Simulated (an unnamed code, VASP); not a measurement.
## V2Br in VASP and in the unnamed code

```
V Br
1.0
     4.37266    0.00000    0.00000
    -2.18633    3.78684    0.00000
     0.00000    0.00000    2.93479
V Br
2 1
Direct
  0.33333 0.66667 0.50000
  0.66667 0.33333 0.50000
  0.00000 0.00000 0.00000
```

Alike in both runs: functional PBE; k mesh 6 × 6 × 4; occupations gaussian, width 0.1 eV; no spin polarisation.

The unnamed code relaxed the structure, and its values are those at the end. VASP's run is a single point on that final structure, the one shown.

|  | VASP | unnamed code |
| --- | --- | --- |
| version | VASP 6.6.1 | unnamed code |
| potentials or method | VASP PAW PBE potentials, release 64 (V_sv, Br) | scalar-relativistic, plane waves, PAW |
| plane-wave cutoff (eV) | 520 | 420 |
| valence electrons in the cell | 33 | 33 |

|  | VASP | unnamed code | unnamed code less VASP |
| --- | --- | --- | --- |
| gap on the k mesh at the Fermi level (eV) | none | none | - |
| pressure (GPa) | 0.1 | 0.0 | -0.11 |

A gap of «none» marks a metal or a gap that the smearing closes.

The k mesh is coarse, so the values compare programs but aren't converged.

Cost of the runs:

|  | VASP | unnamed code |
| --- | --- | --- |
| wall time | not given | 24 s |
| run on | 1 core | 1 thread |
| processor | Intel Xeon 8259CL | Arm Neoverse V2 |
| launch command | `mpirun -np 1 vasp_std > vasp.out` | `dft run input.yaml --threads 1 --pin off --max-ram 2560MiB --backend cpu --events-out ev --progress --plain --runs-dir out` |

Each run was timed once on a host shared with other jobs, which can slow it. The unnamed code's time covers its whole relaxation, of 14 steps. The unnamed code was a development build. These times show the scale of the cost.
